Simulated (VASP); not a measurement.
# AlN: single point with PBE+D3(BJ)

AlN, a slab with vacuum:

```
CELL_PARAMETERS angstrom
9.33600 0.00000 0.00000
0.00000 9.96400 0.00000
0.00000 0.00000 21.78850
ATOMIC_POSITIONS crystal
Al 0.16667 0.00000 0.11474
Al 0.00000 0.25000 0.15597
Al 0.99999 0.00477 0.23937
Al 0.16666 0.25559 0.27819
Al 0.16667 0.00157 0.36552
Al 0.00000 0.26719 0.39156
Al 0.16667 0.50000 0.11474
Al 0.00000 0.75000 0.15597
Al 0.00000 0.50476 0.23936
Al 0.16666 0.75558 0.27819
Al 0.16665 0.50157 0.36553
Al 0.99999 0.76725 0.39158
Al 0.50000 0.00000 0.11474
Al 0.33333 0.25000 0.15597
Al 0.33333 0.00476 0.23936
Al 0.50000 0.25558 0.27819
Al 0.50000 0.00157 0.36552
Al 0.33333 0.26723 0.39156
Al 0.50000 0.50000 0.11474
Al 0.33333 0.75000 0.15597
Al 0.33333 0.50477 0.23937
Al 0.50000 0.75560 0.27819
Al 0.49999 0.50158 0.36552
Al 0.33333 0.76722 0.39157
Al 0.83333 0.00000 0.11474
Al 0.66667 0.25000 0.15597
Al 0.66667 0.00476 0.23936
Al 0.83333 0.25560 0.27819
Al 0.83332 0.00157 0.36552
Al 0.66667 0.26723 0.39157
Al 0.83333 0.50000 0.11474
Al 0.66667 0.75000 0.15597
Al 0.66666 0.50477 0.23936
Al 0.83333 0.75558 0.27819
Al 0.83334 0.50157 0.36553
Al 0.66666 0.76721 0.39158
N 0.16667 0.18850 0.11474
N 0.00000 0.43850 0.15597
N 0.00000 0.19471 0.24019
N 0.16667 0.44549 0.27885
N 0.16667 0.19234 0.36295
N 0.99999 0.44358 0.40104
N 0.16667 0.68850 0.11474
N 0.00000 0.93850 0.15597
N 0.00000 0.69471 0.24018
N 0.16666 0.94548 0.27884
N 0.16665 0.69236 0.36296
N 0.00000 0.94365 0.40104
N 0.50000 0.18850 0.11474
N 0.33333 0.43850 0.15597
N 0.33333 0.19471 0.24019
N 0.50000 0.44548 0.27885
N 0.50000 0.19235 0.36296
N 0.33332 0.44363 0.40104
N 0.50000 0.68850 0.11474
N 0.33333 0.93850 0.15597
N 0.33333 0.69471 0.24019
N 0.50000 0.94549 0.27884
N 0.49999 0.69235 0.36295
N 0.33334 0.94361 0.40104
N 0.83333 0.18850 0.11474
N 0.66667 0.43850 0.15597
N 0.66667 0.19471 0.24019
N 0.83333 0.44549 0.27885
N 0.83332 0.19235 0.36295
N 0.66667 0.44363 0.40104
N 0.83333 0.68850 0.11474
N 0.66667 0.93850 0.15597
N 0.66666 0.69471 0.24019
N 0.83333 0.94548 0.27885
N 0.83334 0.69236 0.36296
N 0.66666 0.94361 0.40104
```

```yaml
Program: VASP 6.6.1
Task: single point
Functional: PBE
Dispersion: D3(BJ)
Potentials_or_basis: VASP PAW PBE potentials, release 64 (Al, N)
Cutoff: 520 eV
k_mesh: 1 × 1 × 1
Occupations: gaussian, width 0.03 eV
Spin: no spin polarisation
```

| Quantity | Value |
| --- | --- |
| Largest force | 2.596 eV/Å |
| Band gap on the k mesh | 1.52 eV |
| Dispersion energy per atom | -0.201 eV |

Forces in eV/Å, atoms in the order of the input:
```
Al   0.004  1.519  2.106
Al   0.000 -1.214 -1.556
Al   0.000 -0.003  0.006
Al   0.002 -0.001  0.023
Al   0.002  0.013  0.015
Al   0.000 -0.009 -0.002
Al   0.005  1.519  2.106
Al   0.000 -1.214 -1.556
Al  -0.001 -0.003  0.007
Al   0.001 -0.001  0.025
Al   0.002  0.013  0.013
Al   0.000 -0.011 -0.004
Al   0.000  1.519  2.100
Al  -0.004 -1.214 -1.558
Al  -0.003  0.000  0.008
Al   0.000 -0.003  0.028
Al   0.000  0.011  0.018
Al   0.001 -0.014 -0.005
Al   0.000  1.519  2.099
Al  -0.004 -1.214 -1.558
Al  -0.003 -0.001  0.008
Al   0.000 -0.005  0.028
Al   0.000  0.010  0.018
Al  -0.001 -0.014 -0.007
Al  -0.004  1.519  2.106
Al   0.004 -1.214 -1.558
Al   0.003  0.001  0.008
Al  -0.002 -0.001  0.024
Al  -0.002  0.013  0.014
Al   0.000 -0.014 -0.006
Al  -0.005  1.519  2.106
Al   0.004 -1.214 -1.558
Al   0.004  0.000  0.009
Al  -0.002 -0.001  0.025
Al  -0.002  0.013  0.012
Al   0.001 -0.015 -0.008
N    0.000 -0.519  0.583
N    0.000  0.213 -1.105
N    0.000 -0.002 -0.021
N    0.000  0.000 -0.012
N    0.000 -0.010 -0.015
N    0.000  0.018 -0.019
N    0.000 -0.519  0.583
N    0.000  0.213 -1.104
N    0.000 -0.002 -0.020
N    0.001  0.000 -0.012
N    0.000 -0.010 -0.015
N    0.000  0.016 -0.020
N    0.000 -0.519  0.583
N    0.000  0.213 -1.104
N    0.000 -0.002 -0.021
N    0.000  0.000 -0.013
N    0.000 -0.010 -0.016
N    0.001  0.016 -0.019
N    0.000 -0.519  0.583
N    0.000  0.213 -1.105
N    0.000 -0.002 -0.020
N    0.000  0.000 -0.012
N    0.000 -0.010 -0.016
N   -0.002  0.018 -0.020
N    0.000 -0.519  0.583
N    0.000  0.213 -1.105
N    0.000 -0.002 -0.021
N    0.000  0.000 -0.013
N    0.000 -0.010 -0.015
N   -0.001  0.016 -0.019
N    0.000 -0.519  0.583
N    0.000  0.213 -1.105
N    0.000 -0.002 -0.020
N    0.000  0.000 -0.012
N    0.000 -0.011 -0.015
N    0.001  0.018 -0.019
```

Levels at points of the mesh, in eV from the valence-band top:
```tsv
k point	band 142	band 143	band 144	band 145	band 146	band 147
(0.00, 0.00, 0.00)	-0.04	-0.04	0.00	1.52	1.81	2.57
```

Run time: 16 min on 1 thread of AMD EPYC 9755 128-Core Processor, on a shared host, peak memory 1.5 GiB.

Caveat: the k points lie up to 0.67 Å⁻¹ apart.
